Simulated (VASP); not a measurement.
## Ga2H: relaxation of cell and atoms with PBE

The system is Ga2H.

```
Ga H
1.0
     2.39423   -1.44731    0.10122
     2.39423    1.44731    0.10122
    -0.23465    0.00000    6.28982
Ga H
2 1
Cartesian
  2.2370 0.0000 4.6342
  2.3168 0.0000 1.8580
  2.3942 0.0000 0.1012
```

| Item | Value |
| --- | --- |
| Program | VASP 6.6.1 |
| Task | relaxation of cell and atoms |
| Functional | PBE |
| Potentials or basis | VASP PAW PBE potentials, release 64 (Ga_d, H) |
| Cutoff | 600 eV |
| k mesh | 16 × 16 × 8 |
| Occupations | gaussian, width 0.1 eV |
| Spin | no spin polarisation |
| Dipole correction | no |
| Further INCAR settings | ALGO = Normal; EDIFF = 1e-07; IBRION = 2; EDIFFG = -0.01; NSW = 80; ISIF = 3 |

The relaxed volume is 14.39 Å³/atom and the relaxed cell is a = 2.820 Å, b = 2.820 Å, c = 6.270 Å, α = 89.92°, β = 89.92°, γ = 59.98°. The space group after relaxing (to 0.1 Å) is P6/mmm (No. 191) and the energy gained by relaxing is 2.5 meV/atom. The ionic steps are 6, the pressure after relaxing is 0.0 GPa and the largest force after relaxing is 0.005 eV/Å. The band gap on the k mesh is zero (an odd number of electrons rules out a gap without spin polarisation).

Forces in eV/Å, atoms in the order of the input:
```
Ga  -0.005  0.000 -0.001
Ga   0.005  0.000  0.001
H    0.000  0.000  0.000
```

The path:
```
step  energy change (eV)  largest force (eV/Å)  pressure (GPa)  volume (Å³)
   1              0.0000                0.0717           -0.34        43.66
   2             -0.0031                0.0343           -0.24        43.47
   3             -0.0058                0.0475            0.06        43.02
   4             -0.0070                0.0066            0.25        42.96
   5             -0.0071                0.0125            0.30        42.93
   6             -0.0074                0.0048           -0.04        43.18
```

Final structure:
```
Ga H
1.0
     2.44076   -1.40973    0.09894
     2.44076    1.40973    0.09894
    -0.24426    0.00000    6.26532
Ga H
2 1
Direct
  0.50213 0.50213 0.71906
  0.49787 0.49787 0.28094
  0.50000 0.50000 0.00000
```

Levels at points of the mesh, in eV from the Fermi level:
```tsv
k point	band 10	band 11	band 12	band 13	band 14	band 15	band 16	band 17
(0.00, 0.00, 0.00)	-14.61	-10.95	-7.78	-6.13	4.55	4.79	12.41	12.42
(0.50, 0.00, 0.00)	-14.54	-5.79	-3.45	-2.07	-1.57	-1.30	4.30	7.41
(0.50, 0.50, 0.00)	-14.54	-5.79	-3.46	-2.08	-1.58	-1.30	4.29	7.43
(0.00, 0.00, 0.50)	-14.62	-10.03	-10.00	-2.43	-1.37	10.30	12.97	12.98
(0.50, 0.00, 0.50)	-14.54	-5.47	-3.96	-3.00	-2.14	2.31	3.43	7.03
(0.50, 0.50, 0.50)	-14.54	-5.47	-3.97	-3.00	-2.14	2.30	3.43	7.03
```

It took 37 min on 1 thread of Intel Xeon 8259CL, on a shared host, peak memory 0.57 GiB.
